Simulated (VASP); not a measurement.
# B2Ru3C (P6/mmm) in VASP: single point with PBE

Aim: the single point of B2Ru3C with PBE.

Program: VASP 6.6.1. These are calculated values, not measurements. Logs are shortened: lines on timing, memory, paths and dates and some standing lists are left out, and cuts for length are marked.

### Step 1. The cell of the first run

Symmetry: P6/mmm, No. 191, hexagonal system. Conventional cell: a = 5.468 Å, b = 5.468 Å, c = 2.861 Å, α = 90.00°, β = 90.00°, γ = 120.00°. Within 2.9 Å of Ru (site symmetry mmm) lie 4 B at 2.13 Å and 6 Ru at 2.73 to 2.86 Å. C (site symmetry 6/mmm) has 2 C at 2.86 Å and 12 Ru at 3.09 Å and 6 B at 3.16 Å within 3.8 Å. Within 2.9 Å of B (site symmetry -6m2) lie 6 Ru at 2.13 Å and 2 B at 2.86 Å.

### Step 2. Single point, PBE

The input, INCAR:

```
SYSTEM = B2Ru3C
PREC = Accurate ; ENCUT = 600
EDIFF = 1E-6 ; ISMEAR = -1
SIGMA = 0.1 ; LREAL = .False.
LASPH = .True. ; NELM = 120
ALGO = Normal ; ISIF = 2
LWAVE = .False. ; LCHARG = .False.
GGA = PE ; NBANDS = 35
GGA_COMPAT = .False.
```

The input, KPOINTS:

```
regular mesh
0
Gamma
  7 7 11
  0 0 0
```

The input, POSCAR:

```
B2Ru3C
1.0
    2.7342158861      4.7358008335      0.0000000000
   -2.7342158861      4.7358008335      0.0000000000
    0.0000000000      0.0000000000      2.8614190479
Ru C B
3 1 2
Direct
    0.5000000000      0.5000000000      0.5000000000
    0.5000000000      0.0000000000      0.5000000000
    0.0000000000      0.5000000000      0.5000000000
    0.0000000000      0.0000000000      0.0000000000
    0.3333333333      0.3333333333      0.0000000000
    0.6666666667      0.6666666667      0.0000000000
```

Potentials or basis: VASP PAW PBE potentials, release 64 (Ru_pv, C, B).

The run is started by

```sh
$ cat potpaw_PBE.64/Ru_pv/POTCAR potpaw_PBE.64/C/POTCAR potpaw_PBE.64/B/POTCAR > POTCAR
$ mpirun -np 1 vasp_std > vasp.out
```

OUTCAR:

```text
SYSTEM = B2Ru3C
   PREC = Accurate
   ENCUT = 600
   EDIFF = 1E-6
   ISMEAR = -1
   LREAL = .False.
   LASPH = .True.
   NELM = 120
   ISIF = 2
   GGA = PE

 ion  position               nearest neighbor table
   1  0.500  0.500  0.500-   5 2.13   6 2.13   5 2.13   6 2.13   2 2.73   3 2.73   2 2.73   3 2.73

   2  0.500  0.000  0.500-   5 2.13   6 2.13   5 2.13   6 2.13   1 2.73   1 2.73   3 2.73   3 2.73

   3  0.000  0.500  0.500-   5 2.13   6 2.13   5 2.13   6 2.13   1 2.73   1 2.73   2 2.73   2 2.73

   4  0.000  0.000  0.000-
   5  0.333  0.333  0.000-   2 2.13   3 2.13   2 2.13   3 2.13   1 2.13   1 2.13
   6  0.667  0.667  0.000-   2 2.13   3 2.13   2 2.13   3 2.13   1 2.13   1 2.13

  LATTYP: Found a hexagonal cell.
 ALAT       =     5.4684317721
 C/A-ratio  =     0.5232613603

  Lattice vectors:

 A1 = (   2.7342158861,  -4.7358008335,   0.0000000000)
 A2 = (   2.7342158861,   4.7358008335,   0.0000000000)
 A3 = (   0.0000000000,   0.0000000000,   2.8614190479)

Analysis of symmetry for initial positions (statically):
=====================================================================
 Subroutine PRICEL returns:
 Original cell was already a primitive cell.

 Routine SETGRP: Setting up the symmetry group for a
 hexagonal supercell.

 Subroutine GETGRP returns: Found 24 space group operations
 (whereof 24 operations were pure point group operations)
 out of a pool of 24 trial point group operations.

The static configuration has the point symmetry D_6h.

Analysis of symmetry for dynamics (positions and initial velocities):
=====================================================================
 Subroutine PRICEL returns:
 Original cell was already a primitive cell.

 Routine SETGRP: Setting up the symmetry group for a
 hexagonal supercell.

 Subroutine GETGRP returns: Found 24 space group operations
 (whereof 24 operations were pure point group operations)
 out of a pool of 24 trial point group operations.

The dynamic configuration has the point symmetry D_6h.

 Subroutine INISYM returns: Found 24 space group operations
 (whereof 24 operations are pure point group operations),
 and found     1 'primitive' translations

----------------------------------------------------------------------------------------

                                     Primitive cell

  volume of cell :      74.1033

  direct lattice vectors                    reciprocal lattice vectors
     2.734215886  4.735800833  0.000000000     0.182867784  0.105578764  0.000000000
    -2.734215886  4.735800833  0.000000000    -0.182867784  0.105578764  0.000000000
     0.000000000  0.000000000  2.861419048     0.000000000  0.000000000  0.349476949

  length of vectors
     5.468431772  5.468431772  2.861419048     0.211157529  0.211157529  0.349476949

  position of ions in fractional coordinates (direct lattice)
     0.500000000  0.500000000  0.500000000
     0.500000000  0.000000000  0.500000000
     0.000000000  0.500000000  0.500000000
     0.000000000  0.000000000  0.000000000
     0.333333333  0.333333333  0.000000000
     0.666666667  0.666666667  0.000000000

  ion indices of the primitive-cell ions
   primitive index   ion index
                 1           1
                 2           2
                 3           3
                 4           4
                 5           5
                 6           6

----------------------------------------------------------------------------------------

 KPOINTS: regular mesh

Automatic generation of k-mesh.
 Grid dimensions read from file:
 generate k-points for:    7    7   11

 Generating k-lattice:

  Cartesian coordinates                     Fractional coordinates (reciprocal lattice)
     0.026123969  0.015082681  0.000000000     0.142857143  0.000000000  0.000000000
    -0.026123969  0.015082681  0.000000000     0.000000000  0.142857143  0.000000000
     0.000000000  0.000000000  0.031770632     0.000000000  0.000000000  0.090909091

  Length of vectors
     0.030165361  0.030165361  0.031770632

  Shift w.r.t. Gamma in fractional coordinates (k-lattice)
     0.000000000  0.000000000  0.000000000

 Subroutine IBZKPT returns following result:
 ===========================================

 Found     48 irreducible k-points:

 Following reciprocal coordinates:
            Coordinates               Weight
  0.000000  0.000000  0.000000      1.000000
  0.142857  0.000000  0.000000      6.000000
  0.285714  0.000000  0.000000      6.000000
  0.428571  0.000000  0.000000      6.000000
  0.285714  0.142857  0.000000      6.000000
  0.428571  0.142857  0.000000     12.000000
[... 16 lines left out ...]
 -0.428571  0.142857  0.181818     12.000000
 -0.428571  0.285714  0.181818     12.000000
 [... further k-points ...]
   k-points           NKPTS =     48   k-points in BZ     NKDIM =     48   number of bands    NBANDS=     35
   number of dos      NEDOS =    301   number of ions     NIONS =      6
   total plane-waves  NPLWV =  55296
   dimension x,y,z NGX =    48 NGY =   48 NGZ =   24
   dimension x,y,z NGXF=    96 NGYF=   96 NGZF=   48
   ions per type =               3   1   2
   NGX,Y,Z   is equivalent  to a cutoff of  14.59, 14.59, 13.94 a.u.
   NGXF,Y,Z  is equivalent  to a cutoff of  29.18, 29.18, 27.89 a.u.
 SYSTEM =  B2Ru3C
   PREC   = accura    normal or accurate (medium, high low for compatibility)
   ISTART =      0    job   : 0-new  1-cont  2-samecut
   ICHARG =      2    charge: 1-file 2-atom 10-const
   ISPIN  =      1    spin polarized calculation?
   LNONCOLLINEAR =      F non collinear calculations
   LSORBIT =      F    spin-orbit coupling
   LASPH  =      T    aspherical Exc in radial PAW
   ENCUT  =  600.0 eV  44.10 Ry    6.64 a.u.  10.92 10.92  5.71*2*pi/ulx,y,z
   NELM   =    120;   NELMIN=  2; NELMDL= -5     # of ELM steps
   EDIFF  = 0.1E-05   stopping-criterion for ELM
   LREAL  =      F    real-space projection
[... 7 lines left out ...]
   TEBEG  =    0.0;   TEEND  =   0.0 temperature during run
   PSTRESS=    0.0 pullay stress
   NELECT =      52.0000    total number of electrons
   NUPDOWN=      -1.0000    fix difference up-down
   EMIN   =  10.00;   EMAX   =-10.00  energy-range for DOS
   EFERMI =   0.00;   METHOD = LEGACY
   ISMEAR =    -1;   SIGMA  =   0.10  broadening in eV -4-tet -1-fermi 0-gaus
   EFERMI_NEDOS =   21; number of points for ismear=-14 and -15
   IALGO  =     38    algorithm
   IMIX   =      4    mixing-type and parameters
     AMIX     =   0.40;   BMIX     =  1.00
     AMIX_MAG =   1.60;   BMIX_MAG =  1.00
  volume/ion in A,a.u.               =      12.35        83.35
  Fermi-wavevector in a.u.,A,eV,Ry     =   1.454778  2.749132 28.795084  2.116379
  Thomas-Fermi vector in A             =   2.571889
   LORBIT       =      0    0 simple, 1 ext, 2 COOP (PROOUT), +10 PAW based schemes
   GGA     = PE    functional components
   LHFCALC =     F    Hartree Fock is set to
   AEXX    =    0.0000 exact exchange contribution
   IVDW    =     0    specifies the selected vdW correction
   LEPSILON=     F    determine dielectric tensor
   LRPA    =     F    only Hartree local field effects (RPA)
 non-spin polarized calculation
  energy-cutoff  :      600.00
  volume of cell :       74.10
 maximum number of plane-waves:      2487
 NGX is ok and might be reduce to    48

 number of electron      52.0000006 magnetization

 Free energy of the ion-electron system (eV)
  ---------------------------------------------------
  ext. energy  EPLUGINS =         0.00000000
  ---------------------------------------------------
  free energy    TOTEN  =       -43.04607753 eV

  energy without entropy =      -42.84353769  energy(sigma->0) =      -42.94480761

 E-fermi :   7.9478     XC(G=0): -12.2962

 val. band max:        7.9390459288   @ k =   0.1429   0.0000   0.3636
 cond. band min:       7.9579259203   @ k =   0.4286   0.1429   0.4545
 fundamental gap:      0.0188799915
 Fermi energy:         7.9478086342

 k-point     1 :       0.0000    0.0000    0.0000
  band No.  band energies     occupation
      1     -35.2773      2.00000
      2     -34.7794      2.00000
      3     -34.7794      2.00000
      4     -34.5204      2.00000
      5     -34.4404      2.00000
      6     -34.4404      2.00000
[... 27 lines left out ...]
     34      12.1940      0.00000
     35      12.1940      0.00000

 k-point     2 :       0.1429    0.0000    0.0000
  band No.  band energies     occupation
      1     -35.2523      2.00000
      2     -34.7902      2.00000
      3     -34.7678      2.00000
      4     -34.5169      2.00000
      5     -34.4439      2.00000
      6     -34.4404      2.00000
[... 27 lines left out ...]
     34      12.0596      0.00000
     35      12.1423      0.00000

 k-point     3 :       0.2857    0.0000    0.0000
  band No.  band energies     occupation
      1     -35.1858      2.00000
      2     -34.8250      2.00000
      3     -34.7390      2.00000
      4     -34.5075      2.00000
      5     -34.4646      2.00000
      6     -34.4534      2.00000
[... 27 lines left out ...]
     34      12.0139      0.00000
     35      12.5673      0.00000

 k-point     4 :       0.4286    0.0000    0.0000
  band No.  band energies     occupation
      1     -35.1118      2.00000
      2     -34.8745      2.00000
      3     -34.7122      2.00000
      4     -34.4962      2.00000
      5     -34.4930      2.00000
      6     -34.4648      2.00000
[... 27 lines left out ...]
     34      11.8550      0.00000
     35      13.7327      0.00000

 k-point     5 :       0.2857    0.1429    0.0000
  band No.  band energies     occupation
      1     -35.2059      2.00000
      2     -34.8153      2.00000
      3     -34.7459      2.00000
      4     -34.5104      2.00000
      5     -34.4560      2.00000
      6     -34.4505      2.00000
[... 638 lines left out ...]
 k-point    22 :       0.4286    0.1429    0.1818
  band No.  band energies     occupation
      1     -35.1168      2.00000
      2     -34.8565      2.00000
      3     -34.7029      2.00000
      4     -34.5965      2.00000
      5     -34.5562      2.00000
      6     -34.5336      2.00000
[... 27 lines left out ...]
     34      13.1984      0.00000
     35      13.4573      0.00000

 k-point    23 :      -0.4286    0.1429    0.1818
  band No.  band energies     occupation
      1     -35.0645      2.00000
      2     -34.8991      2.00000
      3     -34.6869      2.00000
      4     -34.5877      2.00000
      5     -34.5650      2.00000
      6     -34.5337      2.00000
[... 27 lines left out ...]
     34      13.3732      0.00000
     35      14.1400      0.00000

 k-point    24 :      -0.4286    0.2857    0.1818
  band No.  band energies     occupation
      1     -35.0364      2.00000
      2     -34.9313      2.00000
      3     -34.6774      2.00000
      4     -34.5842      2.00000
      5     -34.5684      2.00000
      6     -34.5339      2.00000
[... 27 lines left out ...]
     34      13.5586      0.00000
     35      14.1453      0.00000

 [... further k-points ...]
[... 5 lines left out ...]
  --------------------------------------------------------------------------------------
  -------------------------------------------------------------------------------------
  Total       -0.0194502     -0.0194502     -0.0336124     -0.0000000     -0.0000000      0.0000000
  in kB       -0.4205299     -0.4205299     -0.7267287     -0.0000000     -0.0000000      0.0000000
  external PRESSURE =      -0.5225962 kB  Pullay stress =       0.0000000 kB

 VOLUME and BASIS-vectors are now :
 -----------------------------------------------------------------------------
  energy-cutoff  :      600.00
  volume of cell :       74.10
      direct lattice vectors                 reciprocal lattice vectors
     2.734215886  4.735800833  0.000000000     0.182867784  0.105578764  0.000000000
    -2.734215886  4.735800833  0.000000000    -0.182867784  0.105578764  0.000000000
     0.000000000  0.000000000  2.861419048     0.000000000  0.000000000  0.349476949

 POSITION                                       TOTAL-FORCE (eV/Angst)
 -----------------------------------------------------------------------------------
      0.00000      4.73580      1.43071        -0.000000     -0.000000      0.000000
      1.36711      2.36790      1.43071        -0.000000     -0.000000      0.000000
     -1.36711      2.36790      1.43071        -0.000000     -0.000000      0.000000
      0.00000      0.00000      0.00000        -0.000000     -0.000000      0.000000
      0.00000      3.15720      0.00000        -0.000000      0.000000      0.000000
      0.00000      6.31440      0.00000         0.000000     -0.000000      0.000000
 -----------------------------------------------------------------------------------
    total drift:                               -0.000000      0.000000     -0.000000

  FREE ENERGIE OF THE ION-ELECTRON SYSTEM (eV)
  ---------------------------------------------------
  free  energy   TOTEN  =       -43.0460775311 eV

  energy  without entropy=      -42.8435376916  energy(sigma->0) =      -42.94480761
```

It took 2.1 min on 1 thread of Intel Xeon 8481C, shared host; peak memory 0.31 GiB.

What came out:

| Item | Value |
| --- | --- |
| Free energy | -43.0461 eV |
| Pressure | -0.1 GPa |
| Band gap on the k mesh | zero (bands 26 and 27 overlap by 0.88 eV) |

Levels at points of the mesh, in eV from the Fermi level:
```tsv
k point	band 22	band 23	band 24	band 25	band 26	band 27	band 28	band 29	band 30	band 31
(0.00, 0.00, 0.00)	-1.12	-1.12	-0.33	-0.33	0.27	0.27	0.62	1.80	1.89	2.10
```
